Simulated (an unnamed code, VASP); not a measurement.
One calculation of BN, two programs

The input POSCAR:

```
BN
1.0
    2.5009264718      0.0000000000      0.0000000000
   -1.2504632359      2.1658658576      0.0000000000
    0.0000000000      0.0000000000      6.8742626984
B N
2 2
Direct
    0.3333333333      0.6666666667      0.2500000000
    0.6666666667      0.3333333333      0.7500000000
    0.3333333333      0.6666666667      0.7500000000
    0.6666666667      0.3333333333      0.2500000000
```

Contents of INCAR.step1:

```
ALGO     = Normal         # electronic algorithm
EDIFF    = 1E-4           # SCF threshold, eV
ENCUT    = 520            # plane-wave cutoff, eV
GGA      = PE             # functional
ISMEAR   = 0              # smearing method
LASPH    = T              # aspherical terms in the spheres
LCHARG   = F              # write CHGCAR
LREAL    = F              # projectors in reciprocal space
LWAVE    = T              # write WAVECAR
NBANDS   = 16             # bands
NELM     = 80             # most SCF steps
PREC     = Accurate       # precision mode
SIGMA    = 0.02           # smearing width, eV
```

File INCAR.step2:

```
ALGO     = Normal         # electronic algorithm
EDIFF    = 1E-6           # SCF threshold, eV
ENCUT    = 520            # plane-wave cutoff, eV
ISIF     = 2              # what is computed and relaxed
ISMEAR   = 0              # smearing method
ISTART   = 1            
LASPH    = T              # aspherical terms in the spheres
LCHARG   = F              # write CHGCAR
LMIXTAU  = T            
LREAL    = F              # projectors in reciprocal space
LWAVE    = F              # write WAVECAR
METAGGA  = R2SCAN         # meta-GGA
NBANDS   = 16             # bands
NELM     = 80             # most SCF steps
PREC     = Accurate       # precision mode
SIGMA    = 0.02           # smearing width, eV
```

Contents of KPOINTS:

```
k-points
0
Gamma
  12 12 4
```

Input for the unnamed code:

```yaml
crystal:
  lattice:
    - [2.5009264718, 0.0, 0.0]
    - [-1.2504632359, 2.1658658576, 0.0]
    - [0.0, 0.0, 6.8742626984]
  atoms:
    - { symbol: B, position: [0.3333333333, 0.6666666667, 0.25] }
    - { symbol: B, position: [0.6666666667, 0.3333333333, 0.75] }
    - { symbol: "N", position: [0.3333333333, 0.6666666667, 0.75] }
    - { symbol: "N", position: [0.6666666667, 0.3333333333, 0.25] }
basis:
  ecutwfc: 500
kpoints:
  mp_grid: { grid: [12, 12, 4] }
  band_path: { path: [VBM, CBM], npoints: 2 }
hamiltonian:
  xc: r2scan
scf:
  occupations: { method: gaussian, width: 0.02 }
output:
  forces: true
  stress: true
  eigenvalues: true
checkpoint:
  read: start.run
  write: ck
  compress: false
  write_wavefunctions: false
  write_every: 100000
```

Alike in both runs: task single point; functional r2SCAN; k mesh 12 × 12 × 4; occupations gaussian, width 0.02 eV; no spin polarisation.

|  | VASP | unnamed code |
| --- | --- | --- |
| version | VASP 6.6.1 | unnamed code |
| potentials or method | VASP PAW PBE potentials, release 64 (B, N) | scalar-relativistic, plane waves, PAW |
| plane-wave cutoff (eV) | 520 | 500 |
| valence electrons in the cell | 16 | 16 |

The unnamed code gave:

* gap on the k mesh at the Fermi level (eV): 4.89
* least direct gap on the mesh (eV): 5.31
* pressure (GPa): 0.0
* traceless stress, the component that is largest in VASP (GPa): 0.03

**Question.** Which values does VASP return?

**Answer.** gap on the k mesh at the Fermi level (eV): 4.93; least direct gap on the mesh (eV): 5.37; pressure (GPa): 0.4; traceless stress, the component that is largest in VASP (GPa): -0.63.

VASP's potentials were made for PBE, not for r2SCAN.

Run times:

- unnamed code: 6.9 s of wall time on 1 thread of an Arm Neoverse V1, started by `dft run input.yaml --threads 1 --pin off --max-ram 2560MiB --backend cpu --events-out ev --progress --plain --runs-dir out`.

Each run was timed once on a host shared with other jobs, which can slow it. A time includes anything else that the run computed. The unnamed code was a development build.
